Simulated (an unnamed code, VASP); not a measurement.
MgI2 in VASP and in the unnamed code

The input INCAR:

```
SYSTEM = MgI2
PREC = Accurate
ENCUT = 520
EDIFF = 1E-7
ISMEAR = 0
SIGMA = 0.01
LREAL = .False.
LASPH = .True.
NELM = 100
ALGO = Normal
ISIF = 2
LWAVE = .False.
LCHARG = .False.
LDIPOL = .True.
IDIPOL = 3
DIPOL = 0.5 0.5 0.296
GGA = PE
NBANDS = 15
```

KPOINTS

```
Automatic mesh
0
Gamma
  12 12 1
  0 0 0
```

File POSCAR:

```
MgI2
1.0
    4.1888061969      0.0000000000      0.0000000000
   -2.0944030984      3.6276125780      0.0000000000
    0.0000000000      0.0000000000     30.4147164568
Mg I
1 2
Direct
    0.0000000000      0.0000000000      0.2959093836
    0.3333333333      0.6666666667      0.3506551442
    0.6666666667      0.3333333333      0.2411636230
```

Input for the unnamed code:

```yaml
crystal:
  lattice:
    - [4.1888061969, 0.0, 0.0]
    - [-2.0944030984, 3.627612578, 0.0]
    - [0.0, 0.0, 30.4147164568]
  atoms:
    - { symbol: Mg, position: [0.0, 0.0, 0.2959093836] }
    - { symbol: I, position: [0.3333333333, 0.6666666667, 0.3506551442] }
    - { symbol: I, position: [0.6666666667, 0.3333333333, 0.241163623] }
  periodic: [true, true, false]
kpoints:
  mp_grid: { grid: [12, 12, 1] }
  band_path:
    path:
      - [0.0, 0.0, 0.0]
      - [0.5, 0.0, 0.0]
      - [0.3333333333, 0.3333333333, 0.0]
      - [0.0, 0.5, 0.0]
    npoints: 1
hamiltonian:
  xc: pbe
scf:
  occupations: { method: fixed }
  n_extra_bands: 4
output:
  forces: true
  stress: true
  eigenvalues: true
```

Alike in both runs: task single point; functional PBE; k mesh 12 × 12 × 1; no spin polarisation.

|  | VASP | unnamed code |
| --- | --- | --- |
| version | VASP 6.6.1 | unnamed code |
| potentials or method | VASP PAW PBE potentials, release 64 (Mg, I) | plane waves, PAW |
| plane-wave cutoff (eV) | 520 | 420 |
| occupations | gaussian, width 0.01 eV | fixed |
| valence electrons in the cell | 16 | 44 |

The unnamed code gave:

| Property | Result |
| --- | --- |
| gap on the k mesh at the Fermi level (eV) | 3.67 |
| rms of the force components (eV/Å) | 0.032 |

Q: Which values does VASP return?

A: gap on the k mesh at the Fermi level (eV): 3.66; rms of the force components (eV/Å): 0.028.

Atom by atom the forces differ by 0.005 eV/Å (rms over components). VASP's potentials hold 16 valence electrons a cell and the unnamed code's 44, so a difference there can come from the potentials and not from the codes.

Spin-orbit coupling is off throughout.

How long it took:

|  | VASP | unnamed code |
| --- | --- | --- |
| wall time | not given | 10 s |
| run on | 1 core | 2 threads |
| processor | AMD EPYC 7R13 (Zen 3) | Arm Neoverse V1 |
| launch command | `mpirun -np 1 vasp_std > vasp.out` | `dft run input.yaml --threads 2 --pin off --max-ram 2764MiB --backend cpu --events-out ev --progress --plain --runs-dir out` |

Each time is that of a single run on a shared host, so it is rough. A run may also have computed things that aren't shown. The unnamed code was a development build.
